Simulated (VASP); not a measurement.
Runs of VASP 6.6.1 on PtSe2. The structure is trigonal, space group P-3m1 (No. 164). The conventional cell has a = 3.729 Å, b = 3.729 Å, c = 5.277 Å, α = 90.00°, β = 90.00°, γ = 120.00°. Pt (site symmetry -3m) has 6 Se at 2.51 Å within 3.3 Å. Se (site symmetry 3m) has 3 Pt at 2.51 Å and 6 Se at 3.37 to 3.44 Å within 3.5 Å. 

```tsv
k mesh	smearing	gap on the mesh (eV)	pressure (GPa)	largest force (eV/Å)
6 × 6 × 4, shifted	fermi-dirac 0.02 eV	(a)	3.8	0.16
6 × 6 × 4	fermi-dirac 0.05 eV	none	3.8	0.18
6 × 6 × 4	methfessel-paxton 0.2 eV	none	3.8	0.18
4 × 4 × 4	fermi-dirac 0.02 eV	none	3.6	0.23
```

Alike in all rows: task single point; level PBE; potentials or basis VASP PAW PBE potentials, release 64 (Pt, Se); no spin polarisation; cell as given; cutoff (eV) 500.

Problem. Estimate the missing entries.

Solution. (a) 0.21.

Caveats: some runs use coarse meshes; spin-orbit coupling is left out, which moves the levels of the heavy elements; the cell stands under pressure (at least some runs); a shifted mesh leaves out Γ, where band edges can lie (at least some runs).

A k mesh can miss the band edges, and the runs leave out spin-orbit coupling on Pt, Se.

A gap of «none» marks levels without a gap at the run's occupations.

Timing: 4 timed runs behind this (PBE single point; inputs of 3 atoms) took 18 to 23 s of wall time each, on one MPI rank of Intel Xeon 8481C. Launch command: `mpirun -np 1 vasp_std > vasp.out`. The hosts were shared with other jobs.
